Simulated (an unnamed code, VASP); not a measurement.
Two plane-wave programs on Ga2SeS2

Contents of INCAR:

```
PREC     = Accurate       # precision mode
ENCUT    = 520            # plane-wave cutoff, eV
EDIFF    = 1E-7           # SCF threshold, eV
ISMEAR   = 0              # smearing method
SIGMA    = 0.1            # smearing width, eV
LREAL    = False          # projectors in reciprocal space
LASPH    = True           # aspherical terms in the spheres
NELM     = 80             # most SCF steps
ALGO     = Normal         # electronic algorithm
ISIF     = 2              # what is computed and relaxed
LWAVE    = False          # write WAVECAR
LCHARG   = False          # write CHGCAR
GGA      = PE             # functional
NBANDS   = 30             # bands
```

KPOINTS

```
Automatic mesh
0
Gamma
  6 6 6
```

File POSCAR:

```
Ga2SeS2
1.0
   -2.1289253200      2.1289253200      6.7001848300
    2.1289253200     -2.1289253200      6.7001848300
    2.1289253200      2.1289253200     -6.7001848300
Ga Se S
2 1 2
Direct
    0.1390050100      0.1390050100      0.0000000000
    0.8609949900      0.8609949900      0.0000000000
    0.5000000000      0.5000000000      0.0000000000
    0.6379590000      0.6379590000      0.0000000000
    0.3620410000      0.3620410000      0.0000000000
```

Input for the unnamed code:

```yaml
crystal:
  lattice:
    - [-2.12892532, 2.12892532, 6.70018483]
    - [2.12892532, -2.12892532, 6.70018483]
    - [2.12892532, 2.12892532, -6.70018483]
  atoms:
    - { symbol: Ga, position: [0.13900501, 0.13900501, 0.0] }
    - { symbol: Ga, position: [0.86099499, 0.86099499, 0.0] }
    - { symbol: Se, position: [0.5, 0.5, 0.0] }
    - { symbol: S, position: [0.637959, 0.637959, 0.0] }
    - { symbol: S, position: [0.362041, 0.362041, 0.0] }
basis:
  ecutwfc: 420
kpoints:
  mp_grid: { grid: [6, 6, 6] }
hamiltonian:
  xc: pbe
scf:
  occupations: { method: gaussian, width: 0.1 }
  lower_state_search: "off"
output:
  forces: true
  stress: true
  eigenvalues: true
```

Change from the starting cell: species swapped into the Ba2RuN2 type (I4/mmm, No. 139).

Alike in both runs: task single point; functional PBE; k mesh 6 × 6 × 6; occupations gaussian, width 0.1 eV; no spin polarisation.

|  | VASP | unnamed code |
| --- | --- | --- |
| version | VASP 6.6.1 | unnamed code |
| potentials or method | VASP PAW PBE potentials, release 64 (Ga_d, Se, S) | scalar-relativistic, plane waves, PAW |
| plane-wave cutoff (eV) | 520 | 420 |
| valence electrons in the cell | 44 | 54 |

```csv
,VASP,unnamed code,unnamed code less VASP
gap on the k mesh at the Fermi level (eV),none,none,-
pressure (GPa),18.7,18.8,+0.12
"traceless stress, the component that is largest in VASP (GPa)",39.92,40.17,+0.247
rms of the force components (eV/Å),4.522,4.557,+0.0356
```

Atom by atom the forces differ by 0.036 eV/Å (rms over components). A gap of «none» marks a metal or a gap that the smearing closes. VASP's potentials hold 44 valence electrons a cell and the unnamed code's 54, so a difference there can come from the potentials and not from the codes.

Time and hardware:

|  | unnamed code | VASP |
| --- | --- | --- |
| wall time | 15 s | not given |
| run on | 1 thread | 1 core |
| processor | Intel Xeon at 2.5 GHz (Skylake/Cascade Lake) | Intel Xeon 8259CL |
| launch command | `dft run input.yaml --threads 1 --pin off --max-ram 2560MiB --backend cpu --events-out ev --progress --plain --runs-dir out` | `mpirun -np 1 vasp_std > vasp.out` |

Each run was timed once on a shared host, so it is rough. A run may also have computed things that aren't shown. The unnamed code was a development build. These times show the scale of the cost.
